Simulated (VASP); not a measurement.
# Te2Mo in VASP: single point with LDA

Aim: the single point of Te2Mo with LDA.

Everything below comes from runs of VASP 6.6.1. Logs are shortened: lines on timing, memory, paths and dates and some standing lists are left out, and cuts for length are marked.

## Step 1: The cell of the first run

The cell holds a slab with vacuum, 3 atoms: a = 3.402 Å, b = 3.402 Å, c = 21.620 Å, α = 90.00°, β = 90.00°, γ = 120.00°.

## Step 2: Single point, LDA

INCAR

```
ALGO = Normal
DIPOL = 0.5 0.5 0.422
EDIFF = 1E-6
ENCUT = 400
GGA_COMPAT = F
IDIPOL = 3
ISIF = 2
ISMEAR = 0
LASPH = T
LCHARG = F
LDIPOL = T
LREAL = F
LWAVE = F
NBANDS = 20
NELM = 120
NELMDL = -8
PREC = Accurate
SIGMA = 0.04
```

KPOINTS

```
k-points
0
Gamma
  12 12 1
```

POSCAR

```
Te2Mo
1.0
    3.4018032819      0.0000000000      0.0000000000
   -1.7009016410      2.9460480608      0.0000000000
    0.0000000000      0.0000000000     21.6200000000
Te Mo
2 1
Direct
    0.6666666667      0.3333333333      0.3380559107
    0.6666666667      0.3333333333      0.5066325071
    0.3333333333      0.6666666667      0.4222675177
```

Potentials or basis: VASP PAW LDA potentials, release 64 (Te, Mo_sv).

Launch:

```bash
cat potpaw_LDA.64/Te/POTCAR potpaw_LDA.64/Mo_sv/POTCAR > POTCAR
mpirun -np 1 vasp_std > vasp.out
```

OUTCAR:

```text
EDIFF = 1E-6
   ENCUT = 400
   ISIF = 2
   ISMEAR = 0
   LASPH = T
   LREAL = F
   NELM = 120
   NELMDL = -8
   PREC = Accurate

 ion  position               nearest neighbor table
   1  0.667  0.333  0.338-   3 2.68   3 2.68   3 2.68   2 3.64
   2  0.667  0.333  0.507-   3 2.68   3 2.68   3 2.68   1 3.64
   3  0.333  0.667  0.422-   1 2.68   1 2.68   1 2.68   2 2.68   2 2.68   2 2.68

  LATTYP: Found a hexagonal cell.
 ALAT       =     3.4018032819
 C/A-ratio  =     6.3554527433

  Lattice vectors:

 A1 = (   3.4018032819,   0.0000000000,   0.0000000000)
 A2 = (  -1.7009016410,   2.9460480608,   0.0000000000)
 A3 = (   0.0000000000,   0.0000000000,  21.6200000000)

Analysis of symmetry for initial positions (statically):
=====================================================================
 Subroutine PRICEL returns:
 Original cell was already a primitive cell.

 Routine SETGRP: Setting up the symmetry group for a
 hexagonal supercell.

 Subroutine GETGRP returns: Found  6 space group operations
 (whereof  6 operations were pure point group operations)
 out of a pool of 24 trial point group operations.

The static configuration has the point symmetry C_3v.

Analysis of symmetry for dynamics (positions and initial velocities):
=====================================================================
 Subroutine PRICEL returns:
 Original cell was already a primitive cell.

 Routine SETGRP: Setting up the symmetry group for a
 hexagonal supercell.

 Subroutine GETGRP returns: Found  6 space group operations
 (whereof  6 operations were pure point group operations)
 out of a pool of 24 trial point group operations.

The dynamic configuration has the point symmetry C_3v.

 Subroutine INISYM returns: Found  6 space group operations
 (whereof  6 operations are pure point group operations),
 and found     1 'primitive' translations

----------------------------------------------------------------------------------------

                                     Primitive cell

  volume of cell :     216.6730

  direct lattice vectors                    reciprocal lattice vectors
     3.401803282  0.000000000  0.000000000     0.293961737  0.169718888  0.000000000
    -1.700901641  2.946048061  0.000000000     0.000000000  0.339437775  0.000000000
     0.000000000  0.000000000 21.620000000     0.000000000  0.000000000  0.046253469

  length of vectors
     3.401803282  3.401803282 21.620000000     0.339437775  0.339437775  0.046253469

  position of ions in fractional coordinates (direct lattice)
     0.666666667  0.333333333  0.338055911
     0.666666667  0.333333333  0.506632507
     0.333333333  0.666666667  0.422267518

  ion indices of the primitive-cell ions
   primitive index   ion index
                 1           1
                 2           2
                 3           3

----------------------------------------------------------------------------------------

 KPOINTS: k-points

Automatic generation of k-mesh.
 Grid dimensions read from file:
 generate k-points for:   12   12    1

 Generating k-lattice:

  Cartesian coordinates                     Fractional coordinates (reciprocal lattice)
     0.024496811  0.014143241  0.000000000     0.083333333 -0.000000000  0.000000000
     0.000000000  0.028286481  0.000000000     0.000000000  0.083333333  0.000000000
     0.000000000  0.000000000  0.046253469     0.000000000  0.000000000  1.000000000

  Length of vectors
     0.028286481  0.028286481  0.046253469

  Shift w.r.t. Gamma in fractional coordinates (k-lattice)
     0.000000000  0.000000000  0.000000000

 Subroutine IBZKPT returns following result:
 ===========================================

 Found     19 irreducible k-points:

 Following reciprocal coordinates:
            Coordinates               Weight
  0.000000  0.000000  0.000000      1.000000
  0.083333  0.000000  0.000000      6.000000
  0.166667  0.000000  0.000000      6.000000
  0.250000  0.000000  0.000000      6.000000
  0.333333  0.000000  0.000000      6.000000
  0.416667  0.000000  0.000000      6.000000
[... 11 lines left out ...]
  0.333333  0.250000  0.000000     12.000000
  0.333333  0.333333  0.000000      2.000000
   k-points           NKPTS =     19   k-points in BZ     NKDIM =     19   number of bands    NBANDS=     20
   number of dos      NEDOS =    301   number of ions     NIONS =      3
   total plane-waves  NPLWV =  82944
   dimension x,y,z NGX =    24 NGY =   24 NGZ =  144
   dimension x,y,z NGXF=    48 NGYF=   48 NGZF=  288
   ions per type =               2   1
   NGX,Y,Z   is equivalent  to a cutoff of  11.73, 11.73, 11.07 a.u.
   NGXF,Y,Z  is equivalent  to a cutoff of  23.46, 23.46, 22.15 a.u.
 SYSTEM =  unknown system
   PREC   = accura    normal or accurate (medium, high low for compatibility)
   ISTART =      0    job   : 0-new  1-cont  2-samecut
   ICHARG =      2    charge: 1-file 2-atom 10-const
   ISPIN  =      1    spin polarized calculation?
   LNONCOLLINEAR =      F non collinear calculations
   LSORBIT =      F    spin-orbit coupling
   LASPH  =      T    aspherical Exc in radial PAW
   ENCUT  =  400.0 eV  29.40 Ry    5.42 a.u.   5.55  5.55 35.26*2*pi/ulx,y,z
   NELM   =    120;   NELMIN=  2; NELMDL= -8     # of ELM steps
   EDIFF  = 0.1E-05   stopping-criterion for ELM
   LREAL  =      F    real-space projection
   EDIFFG = 0.1E-04   stopping-criterion for IOM
   NSW    =      0    number of steps for IOM
   IBRION =     -1    ionic relax: 0-MD 1-quasi-New 2-CG
   NFREE  =      0    steps in history (QN), initial steepest desc. (CG)
   ISIF   =      2    stress and relaxation
   ISYM   =      2    0-nonsym 1-usesym 2-fastsym
   POTIM  = 0.5000    time-step for ionic-motion
   TEBEG  =    0.0;   TEEND  =   0.0 temperature during run
   PSTRESS=    0.0 pullay stress
   NELECT =      26.0000    total number of electrons
   NUPDOWN=      -1.0000    fix difference up-down
   EMIN   =  10.00;   EMAX   =-10.00  energy-range for DOS
   EFERMI =   0.00;   METHOD = LEGACY
   ISMEAR =     0;   SIGMA  =   0.04  broadening in eV -4-tet -1-fermi 0-gaus
   EFERMI_NEDOS =   21; number of points for ismear=-14 and -15
   IALGO  =     38    algorithm
   IMIX   =      4    mixing-type and parameters
     AMIX     =   0.40;   BMIX     =  1.00
     AMIX_MAG =   1.60;   BMIX_MAG =  1.00
  volume/ion in A,a.u.               =      72.22       487.39
  Fermi-wavevector in a.u.,A,eV,Ry     =   0.807479  1.525913  8.871295  0.652022
  Thomas-Fermi vector in A             =   1.916105
   LORBIT       =      0    0 simple, 1 ext, 2 COOP (PROOUT), +10 PAW based schemes
   GGA     = CA    functional components
   LHFCALC =     F    Hartree Fock is set to
   AEXX    =    0.0000 exact exchange contribution
   IVDW    =     0    specifies the selected vdW correction
   LEPSILON=     F    determine dielectric tensor
   LRPA    =     F    only Hartree local field effects (RPA)
 non-spin polarized calculation
 Gauss-broadening in eV      SIGMA  =   0.04
  energy-cutoff  :      400.00
  volume of cell :      216.67
 maximum number of plane-waves:      3995
 NGX is ok and might be reduce to    24
   NGX = 11   NGY = 11   NGZ = 71

 dipolmoment           0.000000      0.000000      0.000135 electrons x Angstroem

 number of electron      25.9999997 magnetization

 dipolmoment           0.000000      0.000000     -0.000263 electrons x Angstroem

 Free energy of the ion-electron system (eV)
  ---------------------------------------------------
  ext. energy  EPLUGINS =         0.00000000
  ---------------------------------------------------
  free energy    TOTEN  =       -20.44104807 eV

  energy without entropy =      -20.44104807  energy(sigma->0) =      -20.44104807

 E-fermi :  -0.2936     XC(G=0):  -4.1084

 val. band max:       -0.5769761438   @ k =   0.5000   0.0000   0.0000
 cond. band min:       0.6328270818   @ k =   0.2500   0.1667   0.0000
 fundamental gap:      1.2098032256
 Fermi energy:        -0.2936295205

 k-point     1 :       0.0000    0.0000    0.0000
  band No.  band energies     occupation
      1     -60.7926      2.00000
      2     -35.2341      2.00000
      3     -34.9882      2.00000
      4     -34.9882      2.00000
      5     -13.6963      2.00000
      6     -12.7492      2.00000
[... 12 lines left out ...]
     19       3.9846      0.00000
     20       4.7163      0.00000

 k-point     2 :       0.0833    0.0000    0.0000
  band No.  band energies     occupation
      1     -60.7915      2.00000
      2     -35.2311      2.00000
      3     -35.0012      2.00000
      4     -34.9912      2.00000
      5     -13.5851      2.00000
      6     -12.6705      2.00000
[... 12 lines left out ...]
     19       4.1142      0.00000
     20       4.8467      0.00000

 k-point     3 :       0.1667    0.0000    0.0000
  band No.  band energies     occupation
      1     -60.7885      2.00000
      2     -35.2232      2.00000
      3     -35.0365      2.00000
      4     -34.9993      2.00000
      5     -13.2605      2.00000
      6     -12.4407      2.00000
[... 12 lines left out ...]
     19       4.4871      0.00000
     20       5.1906      0.00000

 k-point     4 :       0.2500    0.0000    0.0000
  band No.  band energies     occupation
      1     -60.7845      2.00000
      2     -35.2123      2.00000
      3     -35.0844      2.00000
      4     -35.0104      2.00000
      5     -12.7523      2.00000
      6     -12.0828      2.00000
[... 314 lines left out ...]
 k-point    18 :       0.3333    0.2500    0.0000
  band No.  band energies     occupation
      1     -60.7748      2.00000
      2     -35.1864      2.00000
      3     -35.1462      2.00000
      4     -35.0875      2.00000
      5     -11.0027      2.00000
      6     -10.8830      2.00000
[... 12 lines left out ...]
     19       5.5386      0.00000
     20       6.4979      0.00000

 k-point    19 :       0.3333    0.3333    0.0000
  band No.  band energies     occupation
      1     -60.7743      2.00000
      2     -35.1851      2.00000
      3     -35.1323      2.00000
      4     -35.1097      2.00000
      5     -10.8737      2.00000
      6     -10.7918      2.00000
[... 12 lines left out ...]
     19       4.7597      0.00000
     20       6.6596      0.00000

------------------------ aborting loop because EDIFF is reached ----------------------------------------

 vacuum level on the upper side and lower side of the slab       (xc-potential included)        -0.010        -0.006

  FORCE on cell =-STRESS in cart. coord.  units (eV):
  Direction    XX          YY          ZZ          XY          YZ          ZX
  --------------------------------------------------------------------------------------
  -------------------------------------------------------------------------------------
  Total        1.4900841      1.4900841      0.0503342     -0.0000000     -0.0000000      0.0000000
  in kB       11.0183525     11.0183525      0.3721936     -0.0000000     -0.0000000      0.0000000
  external PRESSURE =       7.4696329 kB  Pullay stress =       0.0000000 kB

 VOLUME and BASIS-vectors are now :
 -----------------------------------------------------------------------------
  energy-cutoff  :      400.00
  volume of cell :      216.67
      direct lattice vectors                 reciprocal lattice vectors
     3.401803282  0.000000000  0.000000000     0.293961737  0.169718888  0.000000000
    -1.700901641  2.946048061  0.000000000     0.000000000  0.339437775  0.000000000
     0.000000000  0.000000000 21.620000000     0.000000000  0.000000000  0.046253469

 POSITION                                       TOTAL-FORCE (eV/Angst)
 -----------------------------------------------------------------------------------
      1.70090      0.98202      7.30877        -0.000000      0.000000     -0.058128
      1.70090      0.98202     10.95339        -0.000000      0.000000      0.019054
     -0.00000      1.96403      9.12942         0.000000     -0.000000      0.039074
 -----------------------------------------------------------------------------------
    total drift:                                0.000000     -0.000000     -0.000031

  FREE ENERGIE OF THE ION-ELECTRON SYSTEM (eV)
  ---------------------------------------------------
  free  energy   TOTEN  =       -20.4410480741 eV

  energy  without entropy=      -20.4410480741  energy(sigma->0) =      -20.44104807

 vacuum level on the upper side and lower side of the slab         4.388         4.400
```

Wall time 35 s (1 thread of Intel Xeon 6975P-C (Granite Rapids), shared host); peak memory 0.24 GiB.

Results:

* Free energy: -20.4410 eV
* Largest force: 0.058 eV/Å
* Band gap on the k mesh: 1.21 eV (least direct gap 1.42 eV)

Forces on the atoms (eV/Å):
```
Te   0.000  0.000 -0.058
Te   0.000  0.000  0.019
Mo   0.000  0.000  0.039
```

Levels at points of the mesh, in eV from the valence-band top:
```tsv
k point	band 10	band 11	band 12	band 13	band 14	band 15	band 16	band 17
(0.00, 0.00, 0.00)	-1.57	-0.84	-0.73	-0.73	3.56	3.56	3.86	3.86
(0.50, 0.00, 0.00)	-2.30	-1.89	-0.85	0.00	1.73	1.90	3.41	3.95
```

Caveat: spin-orbit coupling is left out, which moves the levels of the heavy elements.
